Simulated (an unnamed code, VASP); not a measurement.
# Sc: VASP beside the unnamed code

```
CELL_PARAMETERS angstrom
3.21867 0.00000 0.00000
0.00000 3.21867 0.00000
0.00000 0.00000 18.05500
ATOMIC_POSITIONS crystal
Sc 0.25000 0.25000 0.19385
Sc 0.75000 0.75000 0.31058
Sc 0.25000 0.25000 0.43767
Sc 0.75000 0.75000 0.56233
Sc 0.25000 0.25000 0.68942
Sc 0.75000 0.75000 0.80615
```

Alike in both runs: task single point; functional PBEsol; k mesh 13 × 13 × 1; occupations fermi-dirac, width 0.05 eV; no spin polarisation.

|  | VASP | unnamed code |
| --- | --- | --- |
| version | VASP 6.6.1 | unnamed code |
| potentials or method | VASP PAW PBE potentials, release 64 (Sc_sv) | PAW with the unnamed code's default frozen-core files, scalar-relativistic |
| plane-wave cutoff (eV) | 520 | 420 |
| valence electrons in the cell | 66 | 66 |

```tsv
	VASP	unnamed code	unnamed code less VASP
rms of the force components (eV/Å)	0.019	0.016	-0.0030
```

VASP's potentials were made for PBE, not for PBEsol. Atom by atom the forces differ by 0.003 eV/Å (rms over components). With one functional, cell and mesh, what is left measures potentials, basis and numerics. The unnamed code's warnings: vacuum density over bound.

Run times:

- unnamed code: 12 s of wall time on 2 threads of an Arm Neoverse V1, started by `dft run input.yaml --threads 2 --pin off --max-ram 4096MiB --backend cpu --events-out ev --progress --plain --runs-dir out`.

Each time is that of a single run on a host shared with other jobs, which can slow it. A run may also have computed things that aren't shown. The unnamed code was a development build. These times show the scale of the cost.
